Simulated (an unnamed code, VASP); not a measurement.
# Cd2Te3: VASP beside the unnamed code

The input INCAR:

```
SYSTEM = Cd2Te3
PREC = Accurate
ENCUT = 600
EDIFF = 1E-7
ISMEAR = 0
SIGMA = 0.1
LREAL = .FALSE.
LASPH = .TRUE.
NELM = 100
ALGO = Normal
ISIF = 3
LWAVE = .FALSE.
LCHARG = .FALSE.
GGA = PE
IBRION = 2
NSW = 100
EDIFFG = -0.01
```

KPOINTS

```
Automatic mesh
0
G
  12 12 4
  0 0 0
```

File POSCAR:

```
Cd2Te3
1.0
    4.2470007083      0.0000000000      0.0000000000
   -2.1235003542      3.6780105033      0.0000000000
    0.0000000000      0.0000000000      9.4987585568
Cd Te
2 3
Direct
    0.3333333333      0.6666666667      0.1943224120
    0.6666666667      0.3333333333      0.8056775880
    0.0000000000      0.0000000000      0.0000000000
    0.3333333333      0.6666666667      0.6298807573
    0.6666666667      0.3333333333      0.3701192427
```

Input for the unnamed code:

```yaml
crystal:
  lattice:
    - [4.2470007083, 0.0, 0.0]
    - [-2.1235003542, 3.6780105033, 0.0]
    - [0.0, 0.0, 9.4987585568]
  atoms:
    - { symbol: Cd, position: [0.3333333333, 0.6666666667, 0.194322412] }
    - { symbol: Cd, position: [0.6666666667, 0.3333333333, 0.805677588] }
    - { symbol: Te, position: [0.0, 0.0, 0.0] }
    - { symbol: Te, position: [0.3333333333, 0.6666666667, 0.6298807573] }
    - { symbol: Te, position: [0.6666666667, 0.3333333333, 0.3701192427] }
basis:
  ecutwfc: 420
kpoints:
  mp_grid: { grid: [12, 12, 4] }
hamiltonian:
  xc: pbe
scf:
  occupations: { method: gaussian, width: 0.1 }
output:
  forces: true
  stress: true
  eigenvalues: true
relax:
  adjacent_minimum: "off"
  f_tol: 0.01
  max_steps: 80
  cell: { stress_tol: 0.05 }
```

Alike in both runs: task relaxation of cell and atoms; functional PBE; k mesh 12 × 12 × 4; occupations gaussian, width 0.1 eV; no spin polarisation.

|  | VASP | unnamed code |
| --- | --- | --- |
| version | VASP 6.6.1 | unnamed code |
| potentials or method | VASP PAW PBE potentials, release 64 (Cd, Te) | scalar-relativistic, plane waves, PAW |
| plane-wave cutoff (eV) | 600 | 420 |
| valence electrons in the cell | 42 | 88 |

The unnamed code gave:

| Property | Result |
| --- | --- |
| gap on the k mesh at the Fermi level, each at its own relaxed structure (eV) | none |
| relaxed volume (Å³/atom) | 29.76 |
| relaxed length of the cell vector where the two differ most in proportion (Å) | 9.458 |

**Question.** What did VASP give for the same quantities?

**Answer.** gap on the k mesh at the Fermi level, each at its own relaxed structure (eV): none; relaxed volume (Å³/atom): 29.81; relaxed length of the cell vector where the two differ most in proportion (Å): 9.465.

A gap of «none» marks a metal or a gap that the smearing closes. VASP's potentials hold 42 valence electrons a cell and the unnamed code's 88, so a difference there can come from the potentials and not from the codes.

Spin-orbit coupling is off throughout.

How long it took:

|  | VASP | unnamed code |
| --- | --- | --- |
| wall time | not given | 152 s |
| run on | 1 core | 1 thread |
| processor | AMD EPYC 9R45 (Zen 5) | Intel Xeon Platinum 8375C (Ice Lake) |
| launch command | `mpirun -np 1 vasp_std > vasp.out` | `dft run input.yaml --threads 1 --pin off --max-ram 2560MiB --backend cpu --events-out ev --progress --plain --runs-dir out` |

Each time is that of a single run on a shared host, so it is rough. The unnamed code's time covers its whole relaxation, of 6 steps. The unnamed code was a development build.
